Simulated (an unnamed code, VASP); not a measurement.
## Ge: VASP beside the unnamed code

```xyz
4
Lattice="4.1155 0.0000 0.0000 -2.0578 3.5641 0.0000 0.0000 0.0000 6.8008" Properties=species:S:1:pos:R:3 pbc="T T T"
Ge    2.0578    1.1880    0.4267
Ge    0.0000    2.3761    3.8271
Ge    2.0578    1.1880    2.9737
Ge    0.0000    2.3761    6.3741
```

Change from the starting cell: equal strain along all axes, cell held, atoms relaxed: +3.0 %.

Alike in both runs: functional r2SCAN; k mesh 12 × 12 × 6; occupations gaussian, width 0.01 eV; no spin polarisation.

The unnamed code relaxed the structure, and its values are those at the end. VASP's run is a single point on that final structure, the one shown.

```csv
,VASP,unnamed code
version,VASP 6.6.1,unnamed code
potentials or method,"VASP PAW PBE potentials, release 64 (Ge_d)","scalar-relativistic, plane waves, PAW"
plane-wave cutoff (eV),520,500
valence electrons in the cell,56,56
```

VASP gave:

| Property | Result |
| --- | --- |
| gap on the k mesh at the Fermi level (eV) | 0.09 |
| least direct gap on the mesh (eV) | 0.10 |
| pressure (GPa) | -5.1 |
| rms of the force components (eV/Å) | 0.005 |

Task: What did the unnamed code give for the same quantities?

Result: gap on the k mesh at the Fermi level (eV): 0.09; least direct gap on the mesh (eV): 0.12; pressure (GPa): -5.1; rms of the force components (eV/Å): 0.002.

VASP's potentials were made for PBE, not for r2SCAN. The unnamed code's warnings: stress scf threshold loose.

Run times:

- unnamed code: 117 s of wall time on 1 thread of an Intel Xeon at 2.5 GHz (Skylake/Cascade Lake), started by `dft run input.yaml --threads 1 --pin off --max-ram 2560MiB --backend cpu --events-out ev --progress --plain --runs-dir out`.

Each run was timed once on a shared host, so it is rough. The unnamed code's time covers its whole relaxation, of 2 steps. The unnamed code was a development build.
